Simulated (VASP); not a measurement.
# BeIn31O47 (a cell with a defect) in VASP: single point with PBE

Aim: the single point of BeIn31O47 (a cell with a defect) with PBE.

Program: VASP 6.6.1. These are calculated values, not measurements. Logs are shortened: lines on timing, memory, paths and dates and some standing lists are left out, and cuts for length are marked.

## 1. The cell of the first run

The cell holds a defect, 79 atoms: a = 10.289 Å, b = 10.289 Å, c = 10.289 Å, α = 90.00°, β = 90.00°, γ = 90.00°.

## 2. Single point, PBE

INCAR reads:

```
SYSTEM = BeIn31O47
ALGO = Normal
EDIFF = 1E-6
ENCUT = 520
GGA = PE
GGA_COMPAT = .FALSE.
ISIF = 2
ISMEAR = -1
LASPH = .TRUE.
LCHARG = .FALSE.
LREAL = Auto
LWAVE = .FALSE.
NBANDS = 388
NELECT = 686.0
NELM = 120
PREC = Accurate
SIGMA = 0.01
```

KPOINTS reads:

```
k-points
0
G
  1 1 1
  0 0 0
```

POSCAR reads:

```
BeIn31O47
1.0
   10.2885650300      0.0000000000      0.0000000000
    0.0000000000     10.2885650300      0.0000000000
    0.0000000000      0.0000000000     10.2885650300
In Be O
31 1 47
Direct
    0.0008533746      0.7421862016      0.5435386746
    0.5024506318      0.2532044063      0.0284138749
   -0.0140358738      0.2413944989      0.4721889774
    0.5046159484      0.7504140740      0.9604628023
    0.2697328531      0.7531201851      0.2356195439
    0.7436676522      0.2495241069      0.7500172257
    0.2446327542      0.2562654746      0.7477151554
    0.7542647568      0.7467499090      0.2511289954
    0.0339583799      0.4974230114      0.2513906451
    0.5333262689      0.0022349084      0.7446548647
    0.4724930042      0.0005097893      0.2484618596
    0.9643674284      0.4992137373      0.7524420536
    0.0023587352      0.7505428578      0.0350695164
    0.4932405039      0.2560902315      0.5307040374
   -0.0019881295      0.2499317439      0.9664746222
    0.4952489473      0.7443783441      0.4648851405
    0.2487124290      0.0373557439      0.4977845778
    0.7499889418      0.5346229512     -0.0019255358
    0.0319731662     -0.0008572624      0.7501628242
    0.5373624003      0.5020104344      0.2470849912
    0.2531058503      0.7520256690      0.7448099883
    0.7498847485      0.2467989455      0.2480216622
    0.2571550058      0.2436196877      0.2369155458
    0.7476375935      0.7482789852      0.7497940653
    0.4554620578      0.5052557849      0.7423920613
    0.9711654610     -0.0021706623      0.2498969480
    0.2516441304      0.4694043325      0.0013258409
    0.7481006319      0.9599329908      0.5015243608
    0.2537671670      0.9680055451     -0.0077521015
    0.7479714593      0.4637463034      0.5001147376
    0.7518261271      0.0319569346     -0.0012359352
    0.2196659100      0.5187288980      0.5514890544
    0.3880222352      0.1591918791      0.3780895575
    0.8905281712      0.6554279416      0.8841345682
    0.6564642378      0.8838540626      0.8866101321
    0.3429533652      0.6221307812      0.8922368643
    0.8453859187      0.1049048139      0.3881483947
    0.1053635757      0.1537235752      0.6159277782
    0.6172364155      0.6565290670      0.1129137053
    0.3505964135      0.1169374929      0.1029796669
    0.8454078848      0.6133770824      0.6134781655
    0.3795323243      0.6517382143      0.6106946869
    0.8924992915      0.1531109533      0.1174665268
    0.1170172902      0.1293738239      0.3447849131
    0.6151061865      0.6085735943      0.8403037717
    0.3956996907      0.6254723551      0.3259296112
    0.8810694177      0.1099962917      0.8442202557
    0.3837465175      0.8923739096      0.8377179884
    0.8875949147      0.3783687024      0.3461554638
    0.3993867938      0.8531272315      0.1076073288
    0.8821962026      0.3433130849      0.6195331401
    0.1133034584      0.3923128238      0.8530284811
    0.6225913897      0.8869612986      0.3448026027
    0.1254987451      0.8914192575      0.1563744794
    0.6053255223      0.3894962989      0.6511946982
    0.1335343652      0.5112660497      0.4242255346
    0.6088176516      0.1536686599      0.8807492564
    0.1117231603      0.8456988875      0.8816472437
    0.6117390503      0.3436512273      0.3802833523
    0.3441237908      0.8888625356      0.3845542103
    0.8420030368      0.3813897262      0.8889810166
    0.3114156338      0.3982030524      0.6054126092
    0.8495089426      0.8819642947      0.1125985010
    0.1555506521      0.6204360843      0.1196196939
    0.6525120831      0.1172469627      0.6064937124
    0.1222120866      0.6061363253      0.6556545038
    0.6200194081      0.1102383079      0.1519648265
    0.3876999356      0.3489410807      0.8785887025
    0.9100381805      0.8288474608      0.3804995146
    0.1526240049      0.8821441060      0.6055854224
    0.6557475197      0.3824140673      0.1092348638
    0.1535584404      0.1200235403      0.8873787524
    0.6602882890      0.6148552283      0.3899634194
    0.3795563316      0.1188056834      0.6506048201
    0.8869267943      0.6069516965      0.1565523467
    0.3835307439      0.3894904672      0.1528045938
    0.8815307065      0.8861990932      0.6540711927
    0.1128157325      0.3462446891      0.1249750569
    0.6073935463      0.8420691296      0.6155092553
```

Potentials or basis: VASP PAW PBE potentials, release 64 (In_d, Be, O).

Started as:

```sh
cat potpaw_PBE.64/In_d/POTCAR potpaw_PBE.64/Be/POTCAR potpaw_PBE.64/O/POTCAR > POTCAR
mpirun -np 1 vasp_gam > vasp.out
```

OUTCAR:

```text
SYSTEM = BeIn31O47
   EDIFF = 1E-6
   ENCUT = 520
   GGA = PE
   ISIF = 2
   ISMEAR = -1
   LASPH = .TRUE.
   LREAL = Auto
   NELECT = 686.0
   NELM = 120
   PREC = Accurate

 ion  position               nearest neighbor table
   1  0.001  0.742  0.544-  69 2.12  41 2.20  66 2.20  70 2.22  77 2.24  12 3.32  21 3.32  24 3.36
                            19 3.41  28 3.46  30 3.90   8 3.94   9 3.94  17 3.99  26 4.02
   2  0.502  0.253  0.028-  57 2.13  68 2.18  71 2.22  40 2.23  76 2.26  67 2.29  23 3.31  22 3.40
                            27 3.42  20 3.43  31 3.44  11 3.46   6 3.79  18 3.87  10 3.91  29 3.91
   3  0.986  0.241  0.472-  38 2.12  51 2.13  49 2.17  37 2.19  44 2.21  22 3.35  30 3.36  26 3.40
                            17 3.43   9 3.51  23 3.69   6 3.79  28 3.80  19 3.82   7 3.89  12 3.92
   4  0.505  0.750  0.960-  50 2.14  39 2.18  35 2.21  45 2.22  36 2.24  48 2.30  24 3.31  18 3.38
                            21 3.41  25 3.41  10 3.42  29 3.43   5 3.72  31 3.87  27 3.91  20 3.92
   5  0.270  0.753  0.236-  46 2.07  50 2.14  64 2.16  60 2.21  54 2.21  11 3.29  16 3.31  29 3.34
                            13 3.44   9 3.58   4 3.72  20 3.78  27 3.79  26 3.97  17 3.98
   6  0.744  0.250  0.750-  57 2.17  51 2.18  61 2.22  65 2.22  47 2.24  55 2.27  10 3.34  30 3.39
                            31 3.40  14 3.43  12 3.43  15 3.44   2 3.79   3 3.79  18 3.89  28 3.93
   7  0.245  0.256  0.748-  62 2.18  68 2.21  72 2.22  74 2.22  52 2.23  38 2.24  25 3.36  15 3.39
                            14 3.40  27 3.41  17 3.42  19 3.43  12 3.82  29 3.89   3 3.89   2 3.92
   8  0.754  0.747  0.251-  73 2.19  53 2.20  39 2.21  75 2.21  63 2.22  69 2.25  20 3.36  28 3.38
                            13 3.39  18 3.40  26 3.41  16 3.46   9 3.86  30 3.88  11 3.90  31 3.92
   9  0.034  0.497  0.251-  56 2.06  75 2.12  49 2.17  78 2.18  64 2.24  27 3.42  13 3.44  23 3.48
                             3 3.51   5 3.58   8 3.86  22 3.90  15 3.90  30 3.91  18 3.93   1 3.94
  10  0.533  0.002  0.745-  48 2.14  74 2.21  65 2.22  57 2.23  79 2.25  35 2.29   6 3.34  28 3.37
                            24 3.42   4 3.42  14 3.44  31 3.46  29 3.86  21 3.87  17 3.89   2 3.91
  11  0.472  0.001  0.248-  67 2.14  53 2.18  50 2.23  60 2.24  33 2.28  40 2.29   5 3.29  23 3.34
                            16 3.46   2 3.46  17 3.47  29 3.48  22 3.82  31 3.87  28 3.87   8 3.90
  12  0.964  0.499  0.752-  52 2.15  66 2.20  41 2.22  34 2.24  61 2.24  51 2.27   1 3.32  18 3.37
                            24 3.40  15 3.40   6 3.43  30 3.44   7 3.82  13 3.91  27 3.92   3 3.92
  13  0.002  0.751  0.035-  34 2.17  58 2.17  63 2.22  64 2.24  75 2.27  54 2.29   8 3.39  26 3.39
                            18 3.44   5 3.44   9 3.44  29 3.45  27 3.88  31 3.89  19 3.90  12 3.91
  14  0.493  0.256  0.531-  33 2.15  59 2.17  55 2.18  74 2.21  65 2.31  62 2.50  25 3.39  17 3.39
[... 20 lines left out ...]
                             1 3.36  18 3.37  12 3.40  10 3.42  31 3.88  30 3.89  19 3.90  25 3.91
  25  0.455  0.505  0.742-  55 2.16  42 2.17  45 2.20  68 2.24  36 2.27  62 2.32  32 3.12  21 3.28
                             7 3.36  14 3.39  27 3.41   4 3.41  16 3.79  24 3.91  30 3.93   2 3.95
  26  0.971  0.998  0.250-  54 2.16  37 2.22  63 2.23  44 2.24  43 2.25  69 2.29  13 3.39   3 3.40
                             8 3.41  22 3.43  31 3.45  28 3.48  17 3.85  23 3.88  15 3.91  29 3.95
  27  0.252  0.469  0.001-  36 2.15  64 2.21  76 2.22  52 2.23  68 2.26  78 2.29  23 3.36   7 3.41
                            25 3.41   2 3.42   9 3.42  15 3.47   5 3.79  13 3.88  20 3.89   4 3.91
  28  0.748  0.960  0.502-  37 2.14  65 2.18  53 2.20  77 2.22  79 2.22  69 2.48  24 3.36  10 3.37
                             8 3.38  16 3.44   1 3.46  26 3.48   3 3.80  11 3.87  19 3.90   6 3.93
  29  0.254  0.968  0.992-  40 2.15  72 2.16  48 2.22  58 2.24  50 2.25  54 2.28   5 3.34  21 3.38
                            19 3.39   4 3.43  13 3.45  11 3.48  23 3.79  10 3.86   7 3.89   2 3.91
  30  0.748  0.464  0.500-  73 2.12  41 2.18  51 2.23  59 2.24  55 2.27  49 2.31   3 3.36   6 3.39
                            14 3.40  20 3.41  22 3.42  12 3.44   8 3.88  24 3.89   1 3.90  16 3.90
  31  0.752  0.032  0.999-  35 2.15  63 2.18  47 2.22  67 2.23  43 2.27  57 2.28  22 3.39  15 3.40
                             6 3.40   2 3.44  26 3.45  10 3.46  19 3.87  11 3.87   4 3.87  24 3.88
  32  0.220  0.519  0.551-  56 1.58  62 1.65  66 1.72  25 3.12  21 3.14
  33  0.388  0.159  0.378-  14 2.15  23 2.16  17 2.27  11 2.28
  34  0.891  0.655  0.884-  13 2.17  24 2.23  12 2.24  18 2.24
  35  0.656  0.884  0.887-  31 2.15  24 2.19   4 2.21  10 2.29
  36  0.343  0.622  0.892-  27 2.15  21 2.22   4 2.24  25 2.27
  37  0.845  0.105  0.388-  28 2.14   3 2.19  26 2.22  22 2.27
  38  0.105  0.154  0.616-   3 2.12   7 2.24  19 2.24  17 2.26
  39  0.617  0.657  0.113-   4 2.18  18 2.20   8 2.21  20 2.26
  40  0.351  0.117  0.103-  23 2.13  29 2.15   2 2.23  11 2.29
  41  0.845  0.613  0.613-  30 2.18   1 2.20  24 2.21  12 2.22
[... 297 lines left out ...]
   ICHARG =      2    charge: 1-file 2-atom 10-const
   ISPIN  =      1    spin polarized calculation?
   LNONCOLLINEAR =      F non collinear calculations
   LSORBIT =      F    spin-orbit coupling
   LASPH  =      T    aspherical Exc in radial PAW
   ENCUT  =  520.0 eV  38.22 Ry    6.18 a.u.  19.13 19.13 19.13*2*pi/ulx,y,z
   NELM   =    120;   NELMIN=  2; NELMDL= -5     # of ELM steps
   EDIFF  = 0.1E-05   stopping-criterion for ELM
   LREAL  =      T    real-space projection
   EDIFFG = 0.1E-04   stopping-criterion for IOM
   NSW    =      0    number of steps for IOM
   IBRION =     -1    ionic relax: 0-MD 1-quasi-New 2-CG
   NFREE  =      0    steps in history (QN), initial steepest desc. (CG)
   ISIF   =      2    stress and relaxation
   ISYM   =      2    0-nonsym 1-usesym 2-fastsym
   POTIM  = 0.5000    time-step for ionic-motion
   TEBEG  =    0.0;   TEEND  =   0.0 temperature during run
   PSTRESS=    0.0 pullay stress
   NELECT =     686.0000    total number of electrons
   NUPDOWN=      -1.0000    fix difference up-down
   EMIN   =  10.00;   EMAX   =-10.00  energy-range for DOS
   EFERMI =   0.00;   METHOD = LEGACY
   ISMEAR =    -1;   SIGMA  =   0.01  broadening in eV -4-tet -1-fermi 0-gaus
   EFERMI_NEDOS =   21; number of points for ismear=-14 and -15
   IALGO  =     38    algorithm
   IMIX   =      4    mixing-type and parameters
     AMIX     =   0.40;   BMIX     =  1.00
     AMIX_MAG =   1.60;   BMIX_MAG =  1.00
  volume/ion in A,a.u.               =      13.79        93.03
  Fermi-wavevector in a.u.,A,eV,Ry     =   1.403335  2.651919 26.794626  1.969349
  Thomas-Fermi vector in A             =   2.526007
   LORBIT       =      0    0 simple, 1 ext, 2 COOP (PROOUT), +10 PAW based schemes
   GGA     = PE    functional components
   LHFCALC =     F    Hartree Fock is set to
   AEXX    =    0.0000 exact exchange contribution
   IVDW    =     0    specifies the selected vdW correction
   LEPSILON=     F    determine dielectric tensor
   LRPA    =     F    only Hartree local field effects (RPA)
 non-spin polarized calculation
  energy-cutoff  :      520.00
  volume of cell :     1089.09
 maximum number of plane-waves:     14640
 NGX is ok and might be reduce to    80
   NGX = 39   NGY = 39   NGZ = 39

 number of electron     686.0000030 magnetization

 Free energy of the ion-electron system (eV)
  ---------------------------------------------------
  ext. energy  EPLUGINS =         0.00000000
  ---------------------------------------------------
  free energy    TOTEN  =      -444.75091795 eV

  energy without entropy =     -444.75091795  energy(sigma->0) =     -444.75091795

 E-fermi :   5.3026     XC(G=0): -10.6078

 val. band max:        5.0512519898   @ k =   0.0000   0.0000   0.0000
 cond. band min:       5.5597704925   @ k =   0.0000   0.0000   0.0000
 fundamental gap:      0.5085185027
 Fermi energy:         5.3025683797

 k-point     1 :       0.0000    0.0000    0.0000
  band No.  band energies     occupation
      1     -12.8034      2.00000
      2     -12.4709      2.00000
      3     -12.4661      2.00000
      4     -12.4165      2.00000
      5     -12.3901      2.00000
      6     -12.3577      2.00000
[... 347 lines left out ...]
    354       9.7064      0.00000
    355       9.7718      0.00000
 [bands above 355 left out]

------------------------ aborting loop because EDIFF is reached ----------------------------------------

  FORCE on cell =-STRESS in cart. coord.  units (eV):
  Direction    XX          YY          ZZ          XY          YZ          ZX
  --------------------------------------------------------------------------------------
  -------------------------------------------------------------------------------------
  Total      -14.9070744    -14.1376124    -12.4350056      4.6799232      0.4364269     -7.0513724
  in kB      -21.9299974    -20.7980315    -18.2933039      6.8846979      0.6420335    -10.3733686
  external PRESSURE =     -20.3404443 kB  Pullay stress =       0.0000000 kB

 VOLUME and BASIS-vectors are now :
 -----------------------------------------------------------------------------
  energy-cutoff  :      520.00
  volume of cell :     1089.09
      direct lattice vectors                 reciprocal lattice vectors
    10.288565030  0.000000000  0.000000000     0.097195284  0.000000000  0.000000000
     0.000000000 10.288565030  0.000000000     0.000000000  0.097195284  0.000000000
     0.000000000  0.000000000 10.288565030     0.000000000  0.000000000  0.097195284

 POSITION                                       TOTAL-FORCE (eV/Angst)
 -----------------------------------------------------------------------------------
      0.00878      7.63603      5.59223         0.018042     -0.021188     -0.012121
      5.16950      2.60511      0.29234        -0.009682     -0.008122     -0.002993
     10.14416      2.48360      4.85815        -0.008706     -0.012746      0.004145
      5.19177      7.72068      9.88178        -0.013053      0.013079      0.008221
      2.77516      7.74853      2.42419        -0.029914     -0.010807      0.021822
      7.65127      2.56725      7.71660        -0.009260      0.003093      0.003766
[... 71 lines left out ...]
      1.16071      3.56236      1.28581        -0.009591     -0.003912      0.002450
      6.24921      8.66368      6.33271        -0.008789     -0.008752     -0.006610
 -----------------------------------------------------------------------------------
    total drift:                                0.007139      0.033699      0.032423

  FREE ENERGIE OF THE ION-ELECTRON SYSTEM (eV)
  ---------------------------------------------------
  free  energy   TOTEN  =      -444.7509179527 eV

  energy  without entropy=     -444.7509179527  energy(sigma->0) =     -444.75091795
```

Wall time 20 min (1 thread of Intel Xeon Platinum 8259CL at 2.50GHz (Skylake/Cascade Lake), shared host); peak memory 1 GiB.

Results:

```
Free energy   : -444.7509 eV
Largest force : 0.045 eV/Å
```

Forces on the atoms (eV/Å):
```
In   0.018 -0.021 -0.012
In  -0.010 -0.008 -0.003
In  -0.009 -0.013  0.004
In  -0.013  0.013  0.008
In  -0.030 -0.011  0.022
In  -0.009  0.003  0.004
In   0.010 -0.012 -0.022
In  -0.017  0.006  0.002
In  -0.018 -0.018  0.000
In   0.007 -0.004  0.007
In   0.002 -0.011 -0.016
In   0.001  0.000 -0.021
In  -0.011  0.002  0.004
In   0.007 -0.005  0.013
In   0.004  0.000 -0.004
In   0.004 -0.002  0.023
In   0.006  0.005  0.017
In   0.001  0.014 -0.003
In  -0.002 -0.016 -0.001
In  -0.007 -0.009  0.010
In  -0.011 -0.006  0.010
In  -0.002  0.006 -0.002
In  -0.018  0.009  0.022
In   0.018  0.006 -0.005
In   0.012 -0.005  0.009
In  -0.001  0.005  0.004
In   0.000  0.004 -0.001
In   0.010  0.006  0.010
In   0.039  0.002  0.019
In   0.015 -0.006  0.005
In  -0.008 -0.006  0.001
Be  -0.012 -0.010 -0.026
O    0.008  0.006 -0.002
O    0.004  0.006  0.000
O    0.002  0.008  0.000
O   -0.008  0.011  0.009
O   -0.002  0.008  0.001
O    0.003  0.008  0.004
O   -0.008  0.006  0.003
O    0.003 -0.011 -0.018
O   -0.013 -0.004 -0.011
O    0.008  0.008 -0.005
O    0.010  0.003  0.011
O    0.001 -0.014  0.001
O   -0.001 -0.023 -0.009
O   -0.010 -0.019  0.000
O   -0.003  0.001 -0.003
O   -0.002  0.010  0.001
O    0.012  0.020 -0.009
O    0.017  0.006 -0.018
O    0.005  0.012  0.005
O   -0.001  0.004 -0.002
O   -0.001  0.002 -0.001
O    0.010 -0.007  0.006
O    0.004  0.005  0.007
O    0.032  0.012  0.029
O   -0.002 -0.005 -0.004
O   -0.007 -0.008 -0.010
O   -0.001 -0.002 -0.011
O   -0.007 -0.005  0.013
O   -0.011 -0.007  0.006
O   -0.006  0.020 -0.026
O   -0.005  0.000 -0.010
O   -0.004 -0.002 -0.010
O   -0.007  0.014 -0.017
O    0.012 -0.013  0.001
O    0.004 -0.001 -0.007
O    0.006  0.001  0.000
O    0.005  0.004 -0.006
O   -0.006  0.003 -0.008
O    0.007 -0.004  0.003
O   -0.002  0.007  0.000
O    0.007  0.011  0.003
O   -0.012 -0.007  0.008
O   -0.003 -0.002  0.000
O    0.010  0.013  0.002
O   -0.011  0.020  0.003
O   -0.010 -0.004  0.002
O   -0.009 -0.009 -0.007
```

Levels at points of the mesh, in eV from the Fermi level:
```
           k point  band 339  band 340  band 341  band 342  band 343  band 344  band 345  band 346  band 347  band 348
(0.00, 0.00, 0.00)     -0.61     -0.59     -0.56     -0.46     -0.25      0.26      2.89      2.99      3.10      3.16
```

Caveat: the k points lie up to 0.61 Å⁻¹ apart; the cell carries a net charge on a neutralising background, which shifts energy and pressure; the cell is charged against a uniform background, so pressure and absolute levels hang on convention; spin-orbit coupling is left out, which moves the levels of the heavy elements.
